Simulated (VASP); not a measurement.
# Cr: single point with PBEsol

Crystal: Cr.

```
Cr
1.0
     1.48273   -4.70351    0.00000
     1.48273    4.70351    0.00000
     0.00000    0.00000    3.92408
Cr
4
Direct
  0.09800 0.90200 0.91000
  0.59800 0.40200 0.59000
  0.90200 0.09800 0.09000
  0.40200 0.59800 0.41000
```

```yaml
Program: VASP 6.6.1
Task: single point
Functional: PBEsol
Potentials_or_basis: VASP PAW PBE potentials, release 64 (Cr_pv)
Cutoff: 500 eV
k_mesh: 6 × 6 × 6
Occupations: gaussian, width 0.1 eV
Spin: collinear spin, ferromagnetic start
Starting_moments: "[3.0, 3.0, 3.0, 3.0] μB"
Dipole_correction: no
Further_INCAR_settings: ALGO = Normal; EDIFF = 1e-06; NBANDS = 36
```

```yaml
Pressure: 29.8 GPa
Largest_force: 7.178 eV/Å
Band_gap_on_the_k_mesh: zero (filled and empty bands overlap)
Net_moment: 0.00 μB per cell
Valence_electrons_inside_the_program's_atomic_spheres: Cr 11.55
```

Forces on the atoms (eV/Å):
```
Cr   0.000 -4.843  5.299
Cr   0.000 -4.843 -5.299
Cr   0.000  4.843 -5.299
Cr   0.000  4.843  5.299
```

Stress tensor (GPa, compression positive):
```
29.14  0.00  0.00
 0.00 25.98  0.00
 0.00  0.00 34.40
```

Levels at points of the mesh, in eV from the Fermi level:
Spin up:
| k point | band 21 | band 22 | band 23 | band 24 | band 25 | band 26 | band 27 | band 28 |
| --- | --- | --- | --- | --- | --- | --- | --- | --- |
| (0.00, 0.00, 0.00) | -1.36 | -0.52 | 0.05 | 0.28 | 0.76 | 0.94 | 1.11 | 1.43 |
| (0.50, 0.00, 0.00) | -0.62 | -0.62 | 0.10 | 0.10 | 0.48 | 0.48 | 1.00 | 1.00 |
| (0.50, 0.50, 0.00) | -1.56 | -0.59 | -0.20 | -0.08 | 0.38 | 0.54 | 0.97 | 2.27 |
| (0.00, 0.00, 0.50) | -1.58 | -1.58 | -1.56 | -1.56 | -0.41 | -0.41 | 2.27 | 2.27 |
| (0.50, 0.00, 0.50) | -0.26 | -0.26 | -0.21 | -0.21 | 0.54 | 0.54 | 0.98 | 0.98 |
| (0.50, 0.50, 0.50) | -1.60 | -1.60 | -1.59 | -1.59 | 0.05 | 0.05 | 2.08 | 2.08 |
Spin down:
| k point | band 22 | band 23 | band 24 | band 25 | band 26 | band 27 |
| --- | --- | --- | --- | --- | --- | --- |
| (0.00, 0.00, 0.00) | -0.52 | 0.05 | 0.28 | 0.76 | 0.94 | 1.11 |
| (0.50, 0.00, 0.00) | -0.62 | 0.10 | 0.10 | 0.48 | 0.48 | 1.00 |
| (0.50, 0.50, 0.00) | -0.59 | -0.20 | -0.08 | 0.37 | 0.54 | 0.97 |
| (0.00, 0.00, 0.50) | -1.58 | -1.57 | -1.57 | -0.41 | -0.41 | 2.27 |
| (0.50, 0.00, 0.50) | -0.26 | -0.21 | -0.21 | 0.54 | 0.54 | 0.98 |
| (0.50, 0.50, 0.50) | -1.60 | -1.59 | -1.59 | 0.05 | 0.05 | 2.08 |

It took 4.2 min on 1 thread of Oxide Virtual Turin-like Processor, with other jobs on the host, peak memory 0.26 GiB.

Caveat: the k points lie up to 0.37 Å⁻¹ apart, too coarse for converged energies and pressures of a metal; atoms lie so close that the PAW spheres overlap strongly, which falsifies energies and pressures; the moments typed at the start vanished in this run; the PAW data sets were made with another functional, which shifts forces and pressure a little.
